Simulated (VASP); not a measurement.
A run of VASP 6.6.1:

Contents of INCAR:

```
SYSTEM = ZnS
  PREC = Accurate
  ENCUT = 500
  EDIFF = 1E-6
  ISMEAR = 0
  SIGMA = 0.05
  LREAL = .False.
  LASPH = .True.
  NELM = 120
  ALGO = Normal
  ISIF = 2
  LWAVE = .False.
  LCHARG = .False.
  GGA = PS
  NBANDS = 26
  GGA_COMPAT = .False.
```

File KPOINTS:

```
Automatic mesh
0
Gamma
  8 8 4
  0 0 0
```

The input POSCAR:

```
ZnS
1.0
    3.8068506044      0.0000000000      0.0000000000
   -1.9034253022      3.2968293318      0.0000000000
    0.0000000000      0.0000000000      6.2475893789
Zn S
2 2
Direct
    0.3333333333      0.6666666667      0.0054009070
    0.6666666667      0.3333333333      0.5054009070
    0.3333333333      0.6666666667      0.3795990930
    0.6666666667      0.3333333333      0.8795990930
```

Potentials or basis: VASP PAW PBE potentials, release 64 (Zn, S).

Command:

```sh
$ cat potpaw_PBE.64/Zn/POTCAR potpaw_PBE.64/S/POTCAR > POTCAR
$ mpirun -np 1 vasp_std > vasp.out
```

Hardware: 1 thread of Intel Xeon 8259CL (shared host).

Question: Estimate the wall time of this run.

Answer: Wall time 83 s on 1 thread of Intel Xeon 8259CL (shared host), peak memory 0.21 GiB. Counts: scf iterations 14, k points 30.
